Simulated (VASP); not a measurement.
# ZrO2 (Fm-3m) in VASP: notebook

ZrO2 is run at these levels: PBEsol, r2SCAN, PBE; tasks: single point.

Program: VASP 6.6.1. These are calculated values, not measurements. Logs are shortened: lines on timing, memory, paths and dates and some standing lists are left out, and cuts for length are marked.

**1. The cell of the first run**

It takes space group Fm-3m (No. 225, cubic). Conventional cell: a = 5.089 Å, b = 5.089 Å, c = 5.089 Å, α = 90.00°, β = 90.00°, γ = 90.00°. Zr (site symmetry m-3m) has 8 O at 2.20 Å within 2.9 Å. O (site symmetry -43m) has 4 Zr at 2.20 Å and 6 O at 2.54 Å within 2.9 Å.

**2. Single point, PBEsol**

INCAR reads:

```
PREC = Accurate ; ENCUT = 600
EDIFF = 1E-6 ; ISMEAR = 0
SIGMA = 0.01 ; LREAL = False
LASPH = True ; NELM = 120
ALGO = Normal ; ISIF = 2
LWAVE = False ; LCHARG = False
GGA = PS ; NBANDS = 19
GGA_COMPAT = False
```

KPOINTS reads:

```
Automatic mesh
0
Gamma
  4 4 4
```

POSCAR reads:

```
ZrO2
1.0
    0.0000000000      2.5447135875      2.5447135875
    2.5447135875      0.0000000000      2.5447135875
    2.5447135875      2.5447135875      0.0000000000
Zr O
1 2
Direct
    0.0000000000      0.0000000000      0.0000000000
    0.2500000000      0.2500000000      0.2500000000
    0.7500000000      0.7500000000      0.7500000000
```

Potentials or basis: VASP PAW PBE potentials, release 64 (Zr_sv, O).

Launch:

```
cat potpaw_PBE.64/Zr_sv/POTCAR potpaw_PBE.64/O/POTCAR > POTCAR
mpirun -np 1 vasp_std > vasp.out
```

OUTCAR:

```text
PREC = Accurate
   ENCUT = 600
   EDIFF = 1E-6
   ISMEAR = 0
   LREAL = False
   LASPH = True
   NELM = 120
   ISIF = 2
   GGA = PS

 ion  position               nearest neighbor table
   1  0.000  0.000  0.000-   3 2.20   3 2.20   3 2.20   2 2.20   3 2.20   2 2.20   2 2.20   2 2.20

   2  0.250  0.250  0.250-   1 2.20   1 2.20   1 2.20   1 2.20
   3  0.750  0.750  0.750-   1 2.20   1 2.20   1 2.20   1 2.20

  LATTYP: Found a face centered cubic cell.
 ALAT       =     5.0894271750

  Lattice vectors:

 A1 = (   0.0000000000,   2.5447135875,   2.5447135875)
 A2 = (   2.5447135875,   0.0000000000,   2.5447135875)
 A3 = (   2.5447135875,   2.5447135875,   0.0000000000)

Analysis of symmetry for initial positions (statically):
=====================================================================
 Subroutine PRICEL returns:
 Original cell was already a primitive cell.

 Routine SETGRP: Setting up the symmetry group for a
 face centered cubic supercell.

 Subroutine GETGRP returns: Found 48 space group operations
 (whereof 48 operations were pure point group operations)
 out of a pool of 48 trial point group operations.

The static configuration has the point symmetry O_h .

Analysis of symmetry for dynamics (positions and initial velocities):
=====================================================================
 Subroutine PRICEL returns:
 Original cell was already a primitive cell.

 Routine SETGRP: Setting up the symmetry group for a
 face centered cubic supercell.

 Subroutine GETGRP returns: Found 48 space group operations
 (whereof 48 operations were pure point group operations)
 out of a pool of 48 trial point group operations.

The dynamic configuration has the point symmetry O_h .

 Subroutine INISYM returns: Found 48 space group operations
 (whereof 48 operations are pure point group operations),
 and found     1 'primitive' translations

----------------------------------------------------------------------------------------

                                     Primitive cell

  volume of cell :      32.9569

  direct lattice vectors                    reciprocal lattice vectors
     0.000000000  2.544713587  2.544713587    -0.196485767  0.196485767  0.196485767
     2.544713587  0.000000000  2.544713587     0.196485767 -0.196485767  0.196485767
     2.544713587  2.544713587  0.000000000     0.196485767  0.196485767 -0.196485767

  length of vectors
     3.598768468  3.598768468  3.598768468     0.340323331  0.340323331  0.340323331

  position of ions in fractional coordinates (direct lattice)
     0.000000000  0.000000000  0.000000000
     0.250000000  0.250000000  0.250000000
     0.750000000  0.750000000  0.750000000

  ion indices of the primitive-cell ions
   primitive index   ion index
                 1           1
                 2           2
                 3           3

----------------------------------------------------------------------------------------

 KPOINTS: Automatic mesh

Automatic generation of k-mesh.
 Grid dimensions read from file:
 generate k-points for:    4    4    4

 Generating k-lattice:

  Cartesian coordinates                     Fractional coordinates (reciprocal lattice)
    -0.049121442  0.049121442  0.049121442     0.250000000  0.000000000  0.000000000
     0.049121442 -0.049121442  0.049121442     0.000000000  0.250000000  0.000000000
     0.049121442  0.049121442 -0.049121442     0.000000000  0.000000000  0.250000000

  Length of vectors
     0.085080833  0.085080833  0.085080833

  Shift w.r.t. Gamma in fractional coordinates (k-lattice)
     0.000000000  0.000000000  0.000000000

 Subroutine IBZKPT returns following result:
 ===========================================

 Found      8 irreducible k-points:

 Following reciprocal coordinates:
            Coordinates               Weight
  0.000000  0.000000  0.000000      1.000000
  0.250000  0.000000  0.000000      8.000000
  0.500000  0.000000  0.000000      4.000000
  0.250000  0.250000  0.000000      6.000000
  0.500000  0.250000  0.000000     24.000000
 -0.250000  0.250000  0.000000     12.000000
  0.500000  0.500000  0.000000      3.000000
 -0.250000  0.500000  0.250000      6.000000
   k-points           NKPTS =      8   k-points in BZ     NKDIM =      8   number of bands    NBANDS=     19
   number of dos      NEDOS =    301   number of ions     NIONS =      3
   total plane-waves  NPLWV =  27000
   dimension x,y,z NGX =    30 NGY =   30 NGZ =   30
   dimension x,y,z NGXF=    60 NGYF=   60 NGZF=   60
   ions per type =               1   2
   NGX,Y,Z   is equivalent  to a cutoff of  13.86, 13.86, 13.86 a.u.
   NGXF,Y,Z  is equivalent  to a cutoff of  27.72, 27.72, 27.72 a.u.
 SYSTEM =  unknown system
   PREC   = accura    normal or accurate (medium, high low for compatibility)
   ISTART =      0    job   : 0-new  1-cont  2-samecut
   ICHARG =      2    charge: 1-file 2-atom 10-const
   ISPIN  =      1    spin polarized calculation?
   LNONCOLLINEAR =      F non collinear calculations
   LSORBIT =      F    spin-orbit coupling
   LASPH  =      T    aspherical Exc in radial PAW
   ENCUT  =  600.0 eV  44.10 Ry    6.64 a.u.   7.19  7.19  7.19*2*pi/ulx,y,z
   NELM   =    120;   NELMIN=  2; NELMDL= -5     # of ELM steps
   EDIFF  = 0.1E-05   stopping-criterion for ELM
   LREAL  =      F    real-space projection
   EDIFFG = 0.1E-04   stopping-criterion for IOM
   NSW    =      0    number of steps for IOM
   IBRION =     -1    ionic relax: 0-MD 1-quasi-New 2-CG
   NFREE  =      0    steps in history (QN), initial steepest desc. (CG)
   ISIF   =      2    stress and relaxation
   ISYM   =      2    0-nonsym 1-usesym 2-fastsym
   POTIM  = 0.5000    time-step for ionic-motion
   TEBEG  =    0.0;   TEEND  =   0.0 temperature during run
   PSTRESS=    0.0 pullay stress
   NELECT =      24.0000    total number of electrons
   NUPDOWN=      -1.0000    fix difference up-down
   EMIN   =  10.00;   EMAX   =-10.00  energy-range for DOS
   EFERMI =   0.00;   METHOD = LEGACY
   ISMEAR =     0;   SIGMA  =   0.01  broadening in eV -4-tet -1-fermi 0-gaus
   EFERMI_NEDOS =   21; number of points for ismear=-14 and -15
   IALGO  =     38    algorithm
   IMIX   =      4    mixing-type and parameters
     AMIX     =   0.40;   BMIX     =  1.00
     AMIX_MAG =   1.60;   BMIX_MAG =  1.00
  volume/ion in A,a.u.               =      10.99        74.13
  Fermi-wavevector in a.u.,A,eV,Ry     =   1.472865  2.783312 29.515553  2.169332
  Thomas-Fermi vector in A             =   2.587828
   LORBIT       =      0    0 simple, 1 ext, 2 COOP (PROOUT), +10 PAW based schemes
   GGA     = PS    functional components
   LHFCALC =     F    Hartree Fock is set to
   AEXX    =    0.0000 exact exchange contribution
   IVDW    =     0    specifies the selected vdW correction
   LEPSILON=     F    determine dielectric tensor
   LRPA    =     F    only Hartree local field effects (RPA)
 non-spin polarized calculation
 Gauss-broadening in eV      SIGMA  =   0.01
  energy-cutoff  :      600.00
  volume of cell :       32.96
 maximum number of plane-waves:      1124
 NGX is ok and might be reduce to    30
   NGX = 15   NGY = 15   NGZ = 15

 number of electron      23.9999995 magnetization

 Free energy of the ion-electron system (eV)
  ---------------------------------------------------
  ext. energy  EPLUGINS =         0.00000000
  ---------------------------------------------------
  free energy    TOTEN  =       -29.92529505 eV

  energy without entropy =      -29.92529505  energy(sigma->0) =      -29.92529505

 E-fermi :   7.1874     XC(G=0): -12.0585

 val. band max:        7.0907044889   @ k =   0.5000   0.5000   0.0000
 cond. band min:      10.3745708637   @ k =   0.0000   0.0000   0.0000
 fundamental gap:      3.2838663748
 Fermi energy:         7.1873575309

 k-point     1 :       0.0000    0.0000    0.0000
  band No.  band energies     occupation
      1     -40.8570      2.00000
      2     -18.7185      2.00000
      3     -18.7185      2.00000
      4     -18.7185      2.00000
      5     -11.0499      2.00000
      6      -8.4378      2.00000
[... 11 lines left out ...]
     18      16.4968      0.00000
     19      21.2553      0.00000

 k-point     2 :       0.2500    0.0000    0.0000
  band No.  band energies     occupation
      1     -40.8330      2.00000
      2     -19.0910      2.00000
      3     -18.7548      2.00000
      4     -18.7548      2.00000
      5     -10.3523      2.00000
      6      -8.8831      2.00000
[... 11 lines left out ...]
     18      16.0788      0.00000
     19      20.2637      0.00000

 k-point     3 :       0.5000    0.0000    0.0000
  band No.  band energies     occupation
      1     -40.8089      2.00000
      2     -19.4193      2.00000
      3     -18.7905      2.00000
      4     -18.7905      2.00000
      5     -10.0718      2.00000
      6      -8.7973      2.00000
[... 11 lines left out ...]
     18      15.8985      0.00000
     19      20.9407      0.00000

 k-point     4 :       0.2500    0.2500    0.0000
  band No.  band energies     occupation
      1     -40.8251      2.00000
      2     -19.1270      2.00000
      3     -18.8090      2.00000
      4     -18.8090      2.00000
      5     -10.0094      2.00000
      6      -9.1215      2.00000
[... 11 lines left out ...]
     18      15.5186      0.00000
     19      21.4344      0.00000

 k-point     5 :       0.5000    0.2500    0.0000
  band No.  band energies     occupation
      1     -40.8010      2.00000
      2     -19.3296      2.00000
      3     -18.9813      2.00000
      4     -18.8447      2.00000
      5      -9.5845      2.00000
      6      -9.1222      2.00000
[... 11 lines left out ...]
     18      17.8339      0.00000
     19      21.5024      0.00000

 k-point     6 :      -0.2500    0.2500    0.0000
  band No.  band energies     occupation
      1     -40.8090      2.00000
      2     -19.2258      2.00000
      3     -19.0084      2.00000
      4     -18.7910      2.00000
      5      -9.6634      2.00000
      6      -9.1900      2.00000
[... 11 lines left out ...]
     18      17.5803      0.00000
     19      21.3068      0.00000

 k-point     7 :       0.5000    0.5000    0.0000
  band No.  band energies     occupation
      1     -40.7931      2.00000
      2     -19.4741      2.00000
      3     -18.8980      2.00000
      4     -18.8980      2.00000
      5      -9.6775      2.00000
      6      -8.8825      2.00000
[... 11 lines left out ...]
     18      20.3731      0.00000
     19      20.5797      0.00000

 k-point     8 :      -0.2500    0.5000    0.2500
  band No.  band energies     occupation
      1     -40.7930      2.00000
      2     -19.1986      2.00000
      3     -19.1986      2.00000
      4     -18.9022      2.00000
      5      -9.2632      2.00000
      6      -9.2632      2.00000
[... 11 lines left out ...]
     18      19.2374      0.00000
     19      22.8693      0.00000

------------------------ aborting loop because EDIFF is reached ----------------------------------------

  FORCE on cell =-STRESS in cart. coord.  units (eV):
  Direction    XX          YY          ZZ          XY          YZ          ZX
  --------------------------------------------------------------------------------------
  -------------------------------------------------------------------------------------
  Total       -0.7172118     -0.7172118     -0.7172118      0.0000000      0.0000000      0.0000000
  in kB      -34.8667355    -34.8667355    -34.8667355      0.0000000      0.0000000      0.0000000
  external PRESSURE =     -34.8667355 kB  Pullay stress =       0.0000000 kB

 VOLUME and BASIS-vectors are now :
 -----------------------------------------------------------------------------
  energy-cutoff  :      600.00
  volume of cell :       32.96
      direct lattice vectors                 reciprocal lattice vectors
     0.000000000  2.544713587  2.544713587    -0.196485767  0.196485767  0.196485767
     2.544713587  0.000000000  2.544713587     0.196485767 -0.196485767  0.196485767
     2.544713587  2.544713587  0.000000000     0.196485767  0.196485767 -0.196485767

 POSITION                                       TOTAL-FORCE (eV/Angst)
 -----------------------------------------------------------------------------------
      0.00000      0.00000      0.00000        -0.000000     -0.000000     -0.000000
      1.27236      1.27236      1.27236        -0.000000     -0.000000     -0.000000
      3.81707      3.81707      3.81707         0.000000      0.000000      0.000000
 -----------------------------------------------------------------------------------
    total drift:                                0.000000     -0.000000      0.000000

  FREE ENERGIE OF THE ION-ELECTRON SYSTEM (eV)
  ---------------------------------------------------
  free  energy   TOTEN  =       -29.9252950486 eV

  energy  without entropy=      -29.9252950486  energy(sigma->0) =      -29.92529505
```

It took 8.4 s on 1 thread of Intel Xeon 6975P-C, shared host; peak memory 0.17 GiB.

Results:

```
Free energy            : -29.9253 eV
Pressure               : -3.5 GPa
Band gap on the k mesh : 3.28 eV, indirect (least direct gap 3.71 eV)
```

Levels at points of the mesh, in eV from the valence-band top:
| k point | band 10 | band 11 | band 12 | band 13 | band 14 | band 15 |
| --- | --- | --- | --- | --- | --- | --- |
| (0.00, 0.00, 0.00) | -0.54 | -0.54 | -0.54 | 3.28 | 3.28 | 6.38 |
| (0.50, 0.00, 0.00) | -2.51 | -1.66 | -1.66 | 3.94 | 3.94 | 6.09 |
| (0.50, 0.50, 0.00) | -1.52 | -1.52 | 0.00 | 3.71 | 4.70 | 5.83 |

Caveat: the k points lie up to 0.53 Å⁻¹ apart; the PAW data sets were made with another functional, which shifts forces and pressure a little. A k mesh can miss the band edges.

(Continued in part 2 of 2.)
